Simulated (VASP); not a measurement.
Input of a VASP 6.6.1 run:

INCAR

```
ALGO = Normal ; EDIFF = 1E-6
ENCUT = 600 ; GGA = PE
GGA_COMPAT = False ; ISIF = 2
ISMEAR = 0 ; LASPH = True
LCHARG = True ; LELF = True
LREAL = False ; LVHAR = True
LWAVE = False ; NBANDS = 36
NELM = 120 ; PREC = Accurate
SIGMA = 0.15
```

KPOINTS

```
k-points
0
Gamma
  3 3 2
```

File POSCAR:

```
Zr3AlN3
1.0
    5.2075198090     -0.0000000035      0.0000000000
   -2.6037599015      4.5098444471      0.0000000000
    0.0000000000      0.0000000000      4.4543402609
Zr Al N
3 1 3
Direct
    0.0000000000      0.0000000000      0.5000000000
    0.3333333333      0.6666666667      0.5000000000
    0.6666666667      0.3333333333      0.5000000000
    0.0000000000      0.0000000000      0.0000000000
    0.5000000000      0.0000000000      0.0000000000
    0.0000000000      0.5000000000      0.0000000000
    0.5000000000      0.5000000000      0.0000000000
```

Potentials or basis: VASP PAW PBE potentials, release 64 (Zr_sv, Al, N).

Launch:

```sh
$ cat potpaw_PBE.64/Zr_sv/POTCAR potpaw_PBE.64/Al/POTCAR potpaw_PBE.64/N/POTCAR > POTCAR
$ mpirun -np 1 vasp_std > vasp.out
```

(1) Estimate the pressure.

(2) Predict the band gap on the k mesh.

Answers

(1) 0.0 GPa.

(2) zero (bands 27 and 28 overlap by 0.90 eV).

Caveat: the k points lie up to 0.71 Å⁻¹ apart, too coarse for converged energies and pressures of a metal.

Run time: the PBE single point behind this (7 atoms in its input) took 41 s on one MPI rank of Intel Xeon 8481C. The host was shared, so the time is rough.
